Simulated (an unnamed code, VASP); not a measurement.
# One calculation of BaF2, two programs

```
CELL_PARAMETERS angstrom
0.00000 3.11035 3.11035
3.11035 0.00000 3.11035
3.11035 3.11035 0.00000
ATOMIC_POSITIONS crystal
Ba 0.00000 0.00000 0.00000
F 0.25000 0.25000 0.25000
F 0.75000 0.75000 0.75000
```

Alike in both runs: task single point; functional PBE; k mesh 10 × 10 × 10; occupations gaussian, width 0.05 eV; no spin polarisation.

|  | VASP | unnamed code |
| --- | --- | --- |
| version | VASP 6.6.1 | unnamed code |
| potentials or method | VASP PAW PBE potentials, release 64 (Ba_sv, F_h) | scalar-relativistic, plane waves, PAW |
| plane-wave cutoff (eV) | 1350 | 420 |
| valence electrons in the cell | 24 | 24 |

|  | VASP | unnamed code | unnamed code less VASP |
| --- | --- | --- | --- |
| gap on the k mesh at the Fermi level (eV) | 6.73 | 6.79 | +0.062 |
| least direct gap on the mesh (eV) | 6.80 | 6.88 | +0.077 |
| pressure (GPa) | 1.6 | 0.7 | -0.91 |

With one functional, cell and mesh, what is left measures potentials, basis and numerics.

Neither program's run includes spin-orbit coupling.

Run times:

|  | VASP | unnamed code |
| --- | --- | --- |
| wall time | not given | 0.51 s |
| run on | 1 core | 8 threads |
| processor | Intel Xeon Platinum 8488C (Sapphire Rapids) | Arm Neoverse V2 |
| launch command | `mpirun -np 1 vasp_std > vasp.out` | `dft run input.yaml --threads 8 --pin off --max-ram 15360MiB --backend cpu --events-out ev --progress --plain --runs-dir out` |

Each run was timed once on a host shared with other jobs, which can slow it. A run may also have computed things that aren't shown. The unnamed code was a development build. These times show the scale of the cost.
